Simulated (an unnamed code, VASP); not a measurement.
One calculation of Zr, two programs

```xyz
2
Lattice="3.2320 0.0000 0.0000 -1.6160 2.7990 0.0000 0.0000 0.0000 5.1470" Properties=species:S:1:pos:R:3 pbc="T T T"
Zr    0.0000    2.0160    1.2868
Zr    1.6160    0.9330    3.8603
```

Alike in both runs: task single point; functional PBE; k mesh 18 × 18 × 10; occupations gaussian, width 0.15 eV; no spin polarisation.

```csv
,VASP,unnamed code
version,VASP 6.6.1,unnamed code
potentials or method,"VASP PAW PBE potentials, release 64 (Zr_sv)","scalar-relativistic, plane waves, PAW"
plane-wave cutoff (eV),520,420
valence electrons in the cell,24,24
```

VASP gave:

```
gap on the k mesh at the Fermi level (eV)                     : none
pressure (GPa)                                                : 0.4
traceless stress, the component that is largest in VASP (GPa) : -1.28
rms of the force components (eV/Å)                            : 0.082
```

**Question.** Estimate the unnamed code's values.

**Answer.** gap on the k mesh at the Fermi level (eV): none; pressure (GPa): 0.3; traceless stress, the component that is largest in VASP (GPa): -1.28; rms of the force components (eV/Å): 0.081.

Atom by atom the forces differ by 0.001 eV/Å (rms over components). A gap of «none» marks a metal or a gap that the smearing closes.

Cost of the runs:

|  | VASP | unnamed code |
| --- | --- | --- |
| wall time | not given | 18 s |
| run on | 1 core | 1 thread |
| processor | AMD EPYC 9R45 (Zen 5) | Arm Neoverse V1 |
| launch command | `mpirun -np 1 vasp_std > vasp.out` | `dft run input.yaml --threads 1 --pin off --max-ram 2560MiB --backend cpu --events-out ev --progress --plain --runs-dir out` |

Each run was timed once on a host shared with other jobs, which can slow it. A run may also have computed things that aren't shown. The unnamed code was a development build. These times show the scale of the cost.
